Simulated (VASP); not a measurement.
A run of VASP 6.6.1 is set up as follows.

INCAR

```
ALGO     = Fast           # electronic algorithm
EDIFF    = 1E-7           # SCF threshold, eV
EDIFFG   = -0.01          # ionic threshold
ENCUT    = 520            # plane-wave cutoff, eV
GGA      = PS             # functional
IBRION   = 2              # ionic algorithm
ISIF     = 2              # what is computed and relaxed
ISMEAR   = 0              # smearing method
LASPH    = True           # aspherical terms in the spheres
LCHARG   = False          # write CHGCAR
LREAL    = False          # projectors in reciprocal space
LWAVE    = False          # write WAVECAR
NELM     = 80             # most SCF steps
NSW      = 50             # ionic steps
PREC     = Accurate       # precision mode
SIGMA    = 0.1            # smearing width, eV
```

File KPOINTS:

```
k-points
0
Gamma
  8 8 8
```

POSCAR

```
CoSi
1.0
    4.5274004754      0.0000000000      0.0000000000
    0.0000000000      4.5274004754      0.0000000000
    0.0000000000      0.0000000000      4.5274004754
Co Si
4 4
Direct
    0.1429957551      0.1429957551      0.1429957551
    0.3570042449      0.8570042449      0.6429957551
    0.6429957551      0.3570042449      0.8570042449
    0.8570042449      0.6429957551      0.3570042449
    0.8424401126      0.8424401126      0.8424401126
    0.6575598874      0.1575598874      0.3424401126
    0.3424401126      0.6575598874      0.1575598874
    0.1575598874      0.3424401126      0.6575598874
```

Potentials or basis: VASP PAW PBE potentials, release 64 (Co, Si).

Run with:

```bash
$ cat potpaw_PBE.64/Co/POTCAR potpaw_PBE.64/Si/POTCAR > POTCAR
$ mpirun -np 1 vasp_std > vasp.out
```

Estimate the band gap on the k mesh.

zero (bands 26 and 27 overlap by 0.19 eV).

Estimate the energy gained by relaxing.

0.5 meV/atom.

Final structure:
```xyz
8
Lattice="4.5274 0.0000 0.0000 0.0000 4.5274 0.0000 0.0000 0.0000 4.5274" Properties=species:S:1:pos:R:3 pbc="T T T"
Co    0.6368    0.6368    0.6368
Co    1.6269    3.8906    2.9005
Co    2.9005    1.6269    3.8906
Co    3.8906    2.9005    1.6269
Si    3.8102    3.8102    3.8102
Si    2.9809    0.7172    1.5465
Si    1.5465    2.9809    0.7172
Si    0.7172    1.5465    2.9809
```

Caveat: the run has no spin polarisation. Spin polarisation is off, so any magnetic state and its effect on volume and gap are missing.

Cost: the PBEsol relaxation behind this (8 atoms in its input) took 8.3 min (wall time) on one MPI rank of virtual AMD Turin. The host was shared with other jobs, which can slow a run.
